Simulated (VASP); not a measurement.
AcTe, 2 atoms in the cell. Symmetry: Pm-3m, No. 221, cubic system. The conventional cell has a = 4.002 Å, b = 4.002 Å, c = 4.002 Å, α = 90.00°, β = 90.00°, γ = 90.00°. Within 4.6 Å of Ac (site symmetry m-3m) lie 8 Te at 3.47 Å and 6 Ac at 4.00 Å. Te (site symmetry m-3m) has 8 Ac at 3.47 Å and 6 Te at 4.00 Å within 4.6 Å. 

- Program: VASP 6.6.1
- Task: single point
- Functional: PBEsol
- Potentials or basis: VASP PAW PBE potentials, release 64 (Ac, Te)
- Cutoff: 520 eV
- k mesh: 8 × 8 × 8
- Occupations: gaussian, width 0.05 eV
- Spin: no spin polarisation
- Dipole correction: no
- Further INCAR settings: ALGO = Normal; EDIFF = 1e-07; NBANDS = 16

Potentials or basis: VASP PAW PBE potentials, release 64 (Ac, Te).

Run with:

```console
$ cat potpaw_PBE.64/Ac/POTCAR potpaw_PBE.64/Te/POTCAR > POTCAR
$ mpirun -np 1 vasp_std > vasp.out
```

Hardware: 1 thread of Intel(R) Xeon(R) Platinum 8488C (Sapphire Rapids), on a shared host.

**Question.** How long does it take, and how much memory?

**Answer.** Run time: 24 s on 1 thread of Intel(R) Xeon(R) Platinum 8488C (Sapphire Rapids) (shared host), peak memory 0.2 GiB. Counts: scf iterations 14, k points 35.
